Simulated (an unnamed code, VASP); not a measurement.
## Ca7S8: VASP beside the unnamed code

Contents of INCAR:

```
ALGO = Normal ; EDIFF = 1E-6
ENCUT = 400 ; GGA = CA
GGA_COMPAT = False ; ISIF = 2
ISMEAR = -1 ; ISPIN = 2
LASPH = True ; LCHARG = False
LORBIT = 11 ; LREAL = False
LWAVE = False ; MAGMOM = 0 0 0 0 0 0 0 0 0.3333 0.3333 0.3333 0.3333 0.3333 0.3333 0
NBANDS = 76 ; NELM = 200
PREC = Accurate ; SIGMA = 0.1
```

The input KPOINTS:

```
k-points
0
Gamma
  4 4 4
```

File POSCAR:

```
Ca7S8
1.0
    0.0000000000      5.6932169200      5.6932169200
    5.6932169200      0.0000000000      5.6932169200
    5.6932169200      5.6932169200      0.0000000000
Ca S
7 8
Direct
    0.0000000000      0.0000000000      0.5000000000
    0.0000000000      0.5000000000      0.0000000000
    0.0000000000      0.5000000000      0.5000000000
    0.5000000000      0.0000000000      0.0000000000
    0.5000000000      0.0000000000      0.5000000000
    0.5000000000      0.5000000000      0.0000000000
    0.5000000000      0.5000000000      0.5000000000
    0.2500000000      0.2500000000      0.2500000000
    0.2576796640      0.2576796640      0.7423203360
    0.2576796640      0.7423203360      0.2576796640
    0.2576796640      0.7423203360      0.7423203360
    0.7423203360      0.2576796640      0.2576796640
    0.7423203360      0.2576796640      0.7423203360
    0.7423203360      0.7423203360      0.2576796640
    0.7500000000      0.7500000000      0.7500000000
```

Input for the unnamed code:

```yaml
crystal:
  lattice:
    - [0.0, 5.69321692, 5.69321692]
    - [5.69321692, 0.0, 5.69321692]
    - [5.69321692, 5.69321692, 0.0]
  atoms:
    - { symbol: Ca, position: [0.0, 0.0, 0.5] }
    - { symbol: Ca, position: [0.0, 0.5, 0.0] }
    - { symbol: Ca, position: [0.0, 0.5, 0.5] }
    - { symbol: Ca, position: [0.5, 0.0, 0.0] }
    - { symbol: Ca, position: [0.5, 0.0, 0.5] }
    - { symbol: Ca, position: [0.5, 0.5, 0.0] }
    - { symbol: Ca, position: [0.5, 0.5, 0.5] }
    - { symbol: S, position: [0.25, 0.25, 0.25] }
    - { symbol: S, position: [0.257679664, 0.257679664, 0.742320336], spin: 0.3333 }
    - { symbol: S, position: [0.257679664, 0.742320336, 0.257679664], spin: 0.3333 }
    - { symbol: S, position: [0.257679664, 0.742320336, 0.742320336], spin: 0.3333 }
    - { symbol: S, position: [0.742320336, 0.257679664, 0.257679664], spin: 0.3333 }
    - { symbol: S, position: [0.742320336, 0.257679664, 0.742320336], spin: 0.3333 }
    - { symbol: S, position: [0.742320336, 0.742320336, 0.257679664], spin: 0.3333 }
    - { symbol: S, position: [0.75, 0.75, 0.75] }
kpoints:
  mp_grid: { grid: [4, 4, 4], shift: [0, 0, 0] }
magnetization:
  spin_polarized: true
scf:
  occupations: { method: fermi_dirac }
  lower_state_search: "off"
  max_iter: 200
hamiltonian:
  pseudopotentials: { kind: paw }
  xc: lda
basis:
  ecutwfc: 420
  fft_grid_basis: typed
output:
  forces: true
  stress: true
  eigenvalues: true
  bader: true
  populations: true
  elf: true
  write_potential: true
  volumetric_format: npy
  dos:
    e_range: [-12, 8]
    de: 0.05
    projected: { site_lists: { Ca: [Ca], S: [S] } }
checkpoint:
  read: saved_state
```

Alike in both runs: task single point; functional LDA; k mesh 4 × 4 × 4; collinear spin.

```csv
,VASP,unnamed code
version,VASP 6.6.1,unnamed code
potentials or method,"VASP PAW LDA potentials, release 64 (Ca_sv, S)",PAW plane waves
plane-wave cutoff (eV),400,420
occupations,"fermi-dirac, width 0.1 eV",fermi-dirac
valence electrons in the cell,118,118
```

|  | VASP | unnamed code | unnamed code less VASP |
| --- | --- | --- | --- |
| pressure (GPa) | -3.6 | -3.8 | -0.17 |
| rms of the force components (eV/Å) | 0.009 | 0.014 | +0.0046 |
| net moment per atom (μB) | 0.00 | 0.00 | 0.000 |

LDA's correlation is that of Perdew and Zunger in VASP and of Perdew and Wang (1992) in the unnamed code. Atom by atom the forces differ by 0.005 eV/Å (rms over components). The unnamed code's warnings: seeded moment not kept, stability check not made.
